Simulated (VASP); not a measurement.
# NiSb (P4/mmm) in VASP: further runs, part 2 of 2

VASP 6.6.1. The steps go on from the part before.

## Step 4: Relaxation of cell and atoms, PBE

Input file INCAR:

```
SYSTEM = NiSb
  PREC = Accurate
  ENCUT = 600
  EDIFF = 1E-6
  ISMEAR = 0
  SIGMA = 0.1
  LREAL = .False.
  LASPH = .True.
  NELM = 60
  ALGO = Normal
  ISIF = 3
  LWAVE = .False.
  LCHARG = .False.
  GGA = PE
  IBRION = 2
  NSW = 100
  EDIFFG = -0.01
```

Input file KPOINTS:

```
Automatic mesh
0
Gamma
  18 18 18
  0 0 0
```

Input file POSCAR:

```
NiSb
1.0
    3.2623348760      0.0000000000      0.0000000000
    0.0000000000      3.2623348760      0.0000000000
    0.0000000000      0.0000000000      3.2655320637
Ni Sb
1 1
Direct
    0.5000000000      0.5000000000      0.5000000000
    0.0000000000      0.0000000000      0.0000000000
```

Potentials or basis: VASP PAW PBE potentials, release 64 (Ni, Sb).

Started as:

```
cat potpaw_PBE.64/Ni/POTCAR potpaw_PBE.64/Sb/POTCAR > POTCAR
mpirun -np 1 vasp_std > vasp.out
```

OUTCAR:

```text
SYSTEM = NiSb
   PREC = Accurate
   ENCUT = 600
   EDIFF = 1E-6
   ISMEAR = 0
   LREAL = .False.
   LASPH = .True.
   NELM = 60
   ISIF = 3
   GGA = PE
   IBRION = 2
   NSW = 100
   EDIFFG = -0.01

 ion  position               nearest neighbor table
   1  0.500  0.500  0.500-   2 2.83   2 2.83   2 2.83   2 2.83   2 2.83   2 2.83   2 2.83   2 2.83

   2  0.000  0.000  0.000-   1 2.83   1 2.83   1 2.83   1 2.83   1 2.83   1 2.83   1 2.83   1 2.83

  LATTYP: Found a simple tetragonal cell.
 ALAT       =     3.2623348760
 C/A-ratio  =     1.0009800305

  Lattice vectors:

 A1 = (   3.2623348760,   0.0000000000,   0.0000000000)
 A2 = (   0.0000000000,   3.2623348760,   0.0000000000)
 A3 = (   0.0000000000,   0.0000000000,   3.2655320637)

Analysis of symmetry for initial positions (statically):
=====================================================================
 Subroutine PRICEL returns:
 Original cell was already a primitive cell.

 Routine SETGRP: Setting up the symmetry group for a
 simple tetragonal supercell.

 Subroutine GETGRP returns: Found 16 space group operations
 (whereof 16 operations were pure point group operations)
 out of a pool of 16 trial point group operations.

The static configuration has the point symmetry D_4h.

Analysis of symmetry for dynamics (positions and initial velocities):
=====================================================================
 Subroutine PRICEL returns:
 Original cell was already a primitive cell.

 Routine SETGRP: Setting up the symmetry group for a
 simple tetragonal supercell.

 Subroutine GETGRP returns: Found 16 space group operations
 (whereof 16 operations were pure point group operations)
 out of a pool of 16 trial point group operations.

The dynamic configuration has the point symmetry D_4h.

 Subroutine INISYM returns: Found 16 space group operations
 (whereof 16 operations are pure point group operations),
[... 173 lines left out ...]

  FREE ENERGIE OF THE ION-ELECTRON SYSTEM (eV)
  ---------------------------------------------------
  free  energy   TOTEN  =        -9.3879470735 eV

  energy  without entropy=       -9.3828430320  energy(sigma->0) =       -9.38539505

--------------------------------------- Ionic step        2  -------------------------------------------

 number of electron      14.9999985 magnetization

 Free energy of the ion-electron system (eV)
  ---------------------------------------------------
  ext. energy  EPLUGINS =         0.00000000
  ---------------------------------------------------
  free energy    TOTEN  =        -9.38795052 eV

  energy without entropy =       -9.38288074  energy(sigma->0) =       -9.38541563

 E-fermi :  10.0324     XC(G=0): -11.5732

 val. band max:       10.0227347812   @ k =   0.2222   0.2222   0.2778
 cond. band min:      10.0359255597   @ k =   0.5000   0.3889   0.5000
 fundamental gap:      0.0131907785
 Fermi energy:        10.0324171137

 k-point     1 :       0.0000    0.0000    0.0000
  band No.  band energies     occupation
      1      -3.0684      2.00000
      2       7.7203      2.00000
      3       7.7209      2.00000
      4       8.7252      2.00000
      5       8.7252      2.00000
      6       8.7266      2.00000
      7      10.9332      0.00000
      8      10.9551      0.00000
      9      10.9551      0.00000
     10      14.5056      0.00000
     11      16.5723      0.00000
[... 309 lines left out ...]
 k-point    24 :       0.3333    0.1111    0.0000
  band No.  band energies     occupation
      1      -1.4825      2.00000
      2       4.4359      2.00000
      3       7.7190      2.00000
      4       8.0533      2.00000
      5       8.0978      2.00000
      6       8.6847      2.00000
      7       9.0725      2.00000
      8      11.7501      0.00000
      9      13.3475      0.00000
     10      16.5249      0.00000
     11      17.4907      0.00000

 [... further k-points ...]

------------------------ aborting loop because EDIFF is reached ----------------------------------------

  FORCE on cell =-STRESS in cart. coord.  units (eV):
  Direction    XX          YY          ZZ          XY          YZ          ZX
  --------------------------------------------------------------------------------------
  -------------------------------------------------------------------------------------
  Total        0.0104655      0.0104655      0.0058644      0.0000000      0.0000000      0.0000000
  in kB        0.4831352      0.4831352      0.2707244      0.0000000      0.0000000      0.0000000
  external PRESSURE =       0.4123316 kB  Pullay stress =       0.0000000 kB

 VOLUME and BASIS-vectors are now :
 -----------------------------------------------------------------------------
  energy-cutoff  :      600.00
  volume of cell :       34.71
      direct lattice vectors                 reciprocal lattice vectors
     3.260951312  0.000000000  0.000000000     0.306658979  0.000000000  0.000000000
     0.000000000  3.260951312  0.000000000     0.000000000  0.306658979  0.000000000
    -0.000000000  0.000000000  3.263731860    -0.000000000  0.000000000  0.306397720

 POSITION                                       TOTAL-FORCE (eV/Angst)
 -----------------------------------------------------------------------------------
      1.63048      1.63048      1.63187        -0.000000      0.000000      0.000000
      0.00000      0.00000      0.00000         0.000000      0.000000      0.000000
 -----------------------------------------------------------------------------------
    total drift:                                0.000000      0.000000      0.000000

  FREE ENERGIE OF THE ION-ELECTRON SYSTEM (eV)
  ---------------------------------------------------
  free  energy   TOTEN  =        -9.3879505221 eV

  energy  without entropy=       -9.3828807369  energy(sigma->0) =       -9.38541563

 reached required accuracy - stopping structural energy minimisation
```

OSZICAR:

```text
N       E                     dE             d eps       ncg     rms          rms(c)
DAV:   1     0.619557544731E+02    0.61956E+02   -0.68419E+03 12100   0.149E+03
DAV:   2    -0.752133097239E+01   -0.69477E+02   -0.66153E+02 12277   0.247E+02
DAV:   3    -0.985979060955E+01   -0.23385E+01   -0.22488E+01 14109   0.526E+01
DAV:   4    -0.990378946437E+01   -0.43999E-01   -0.43861E-01 13694   0.674E+00
[... 13 lines left out ...]
DAV:   2    -0.939033403663E+01   -0.18079E-02   -0.21173E-02 13787   0.274E+00    0.436E-01
DAV:   3    -0.938796340699E+01    0.23706E-02   -0.10485E-02 13893   0.197E+00    0.332E-02
DAV:   4    -0.938795243437E+01    0.10973E-04   -0.10674E-04 12502   0.901E-02    0.133E-02
DAV:   5    -0.938795072630E+01    0.17081E-05   -0.74915E-06 13785   0.487E-02    0.283E-03
DAV:   6    -0.938795052209E+01    0.20420E-06   -0.48700E-07  6736   0.877E-03
   2 F= -.93879505E+01 E0= -.93854156E+01  d E =-.344858E-05
```

CONTCAR:

```text
NiSb
   1.00000000000000
     3.2609513123177329    0.0000000000000000    0.0000000000000000
     0.0000000000000000    3.2609513123177329    0.0000000000000000
    -0.0000000000000000    0.0000000000000000    3.2637318602030829
  Ni              Sb
     1     1
Direct
     0.5000000000000000    0.5000000000000000    0.5000000000000000
     0.0000000000000000    0.0000000000000000    0.0000000000000000

  0.00000000E+00  0.00000000E+00  0.00000000E+00
  0.00000000E+00  0.00000000E+00  0.00000000E+00
```

Run time: 2.9 min. Hardware: 1 thread of AMD EPYC 9R45 (Zen 5), shared host; peak memory 0.41 GiB.

Results:

* Free energy: -9.3880 eV
* Relaxed volume: 17.35 Å³/atom
* Relaxed cell: a = 3.261 Å, b = 3.261 Å, c = 3.264 Å, α = 90.00°, β = 90.00°, γ = 90.00°
* Space group after relaxing (to 0.1 Å): Pm-3m (No. 221)
* Energy gained by relaxing: 0.0 meV/atom
* Ionic steps: 2
* Pressure after relaxing: 0.0 GPa
* Band gap on the k mesh: zero (an odd number of electrons rules out a gap without spin polarisation)

Final structure:
```
CELL_PARAMETERS angstrom
3.26095 0.00000 0.00000
0.00000 3.26095 0.00000
0.00000 0.00000 3.26373
ATOMIC_POSITIONS crystal
Ni 0.50000 0.50000 0.50000
Sb 0.00000 0.00000 0.00000
```

Caveat: spin-orbit coupling is left out, which moves the levels of the heavy elements; an odd number of electrons without spin polarisation forces a metal; a magnetic or distorted state may lie lower. Spin polarisation is off, so any magnetic state and its effect on volume and gap are missing.

## Step 5: The runs side by side

```csv
task,cell,k mesh,cutoff (eV),gap on the mesh (eV),pressure (GPa)
single point,as given,18 × 18 × 14,520,none,0.0
single point,as given,18 × 18 × 18,520,none,-0.1
relaxation of cell and atoms,relaxed,18 × 18 × 18,600,none,0.0
```

Alike in all rows: level PBE; potentials or basis VASP PAW PBE potentials, release 64 (Ni, Sb); no spin polarisation; smearing gaussian 0.1 eV.

Caveats: spin-orbit coupling is left out, which moves the levels of the heavy elements; an odd number of electrons without spin polarisation forces a metal; a magnetic or distorted state may lie lower.

Total energies depend on the potentials used, so only differences within one code and one set of settings carry meaning.
